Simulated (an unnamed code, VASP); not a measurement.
# One calculation of SrTiO3, two programs

```
CELL_PARAMETERS angstrom
3.86763 0.00000 0.00000
0.00000 3.86763 0.00000
0.00000 0.00000 3.98270
ATOMIC_POSITIONS crystal
Sr 0.00000 0.00000 0.00000
O 0.50000 0.50000 0.00000
O 0.00000 0.50000 0.50000
O 0.50000 0.00000 0.50000
Ti 0.50000 0.50000 0.50000
```

Alike in both runs: task single point; functional r2SCAN; k mesh 8 × 8 × 8; occupations gaussian, width 0.02 eV; no spin polarisation.

```csv
,VASP,unnamed code
version,VASP 6.6.1,unnamed code
potentials or method,"VASP PAW PBE potentials, release 64 (Sr_sv, O, Ti_sv)","scalar-relativistic, plane waves, PAW"
plane-wave cutoff (eV),660,500
valence electrons in the cell,40,40
```

```tsv
	VASP	unnamed code	unnamed code less VASP
gap on the k mesh at the Fermi level (eV)	2.22	2.21	-0.006
least direct gap on the mesh (eV)	2.64	2.61	-0.031
pressure (GPa)	1.2	0.5	-0.63
```

VASP's potentials were made for PBE, not for r2SCAN.

Cost of the runs:

- unnamed code: 4.6 s of wall time on 4 threads of an AMD EPYC 7R13 (Zen 3), started by `dft run input.yaml --threads 4 --pin off --max-ram 46080MiB --backend cpu --events-out ev --progress --plain --runs-dir out`.

Each run was timed once on a shared host, so it is rough. A run may also have computed things that aren't shown. The unnamed code was a development build. These times show the scale of the cost.
